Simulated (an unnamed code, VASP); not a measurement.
# Two plane-wave programs on GaN

INCAR

```
SYSTEM = GaN
PREC = Accurate ; ENCUT = 1330
EDIFF = 1E-6 ; ISMEAR = 0
SIGMA = 0.02 ; LREAL = .False.
LASPH = .True. ; NELM = 120
ALGO = Normal ; ISIF = 2
LWAVE = .False. ; LCHARG = .False.
GGA = CA ; NBANDS = 16
GGA_COMPAT = .False.
```

The input KPOINTS:

```
regular mesh
0
Gamma
  10 10 10
  0 0 0
```

Contents of POSCAR:

```
GaN
1.0
    0.0000000000      2.2275000000      2.2275000000
    2.2275000000      0.0000000000      2.2275000000
    2.2275000000      2.2275000000      0.0000000000
Ga N
1 1
Direct
    0.0000000000      0.0000000000      0.0000000000
    0.2500000000      0.2500000000      0.2500000000
```

Input for the unnamed code:

```yaml
crystal:
  lattice:
    - [0.0, 2.2275, 2.2275]
    - [2.2275, 0.0, 2.2275]
    - [2.2275, 2.2275, 0.0]
  atoms:
    - { symbol: Ga, position: [0.0, 0.0, 0.0] }
    - { symbol: "N", position: [0.25, 0.25, 0.25] }
basis:
  ecutwfc: 420
kpoints:
  mp_grid: { grid: [10, 10, 10] }
hamiltonian:
  xc: lda
scf:
  occupations: { method: gaussian, width: 0.02 }
output:
  forces: true
  stress: true
  eigenvalues: true
```

Alike in both runs: task single point; functional LDA; k mesh 10 × 10 × 10; occupations gaussian, width 0.02 eV; no spin polarisation.

|  | VASP | unnamed code |
| --- | --- | --- |
| version | VASP 6.6.1 | unnamed code |
| potentials or method | VASP PAW LDA potentials, release 64 (Ga_d, N_h) | scalar-relativistic, plane waves, PAW |
| plane-wave cutoff (eV) | 1330 | 420 |
| valence electrons in the cell | 18 | 18 |

```tsv
	VASP	unnamed code	unnamed code less VASP
gap on the k mesh at the Fermi level (eV)	1.98	1.96	-0.019
least direct gap on the mesh (eV)	1.98	1.96	-0.019
pressure (GPa)	1.0	0.1	-0.98
```

LDA's correlation is that of Perdew and Zunger in VASP and of Perdew and Wang (1992) in the unnamed code.

How long it took:

|  | unnamed code | VASP |
| --- | --- | --- |
| wall time | 1.6 s | not given |
| run on | 1 thread | 1 core |
| processor | Arm Neoverse V2 | Intel Xeon Platinum 8259CL (Skylake/Cascade Lake) |
| launch command | `dft run input.yaml --threads 1 --pin off --max-ram 1228MiB --backend cpu --events-out ev --progress --plain --runs-dir out` | `mpirun -np 1 vasp_std > vasp.out` |

Each run was timed once on a host shared with other jobs, which can slow it. A time includes anything else that the run computed. The unnamed code was a development build.
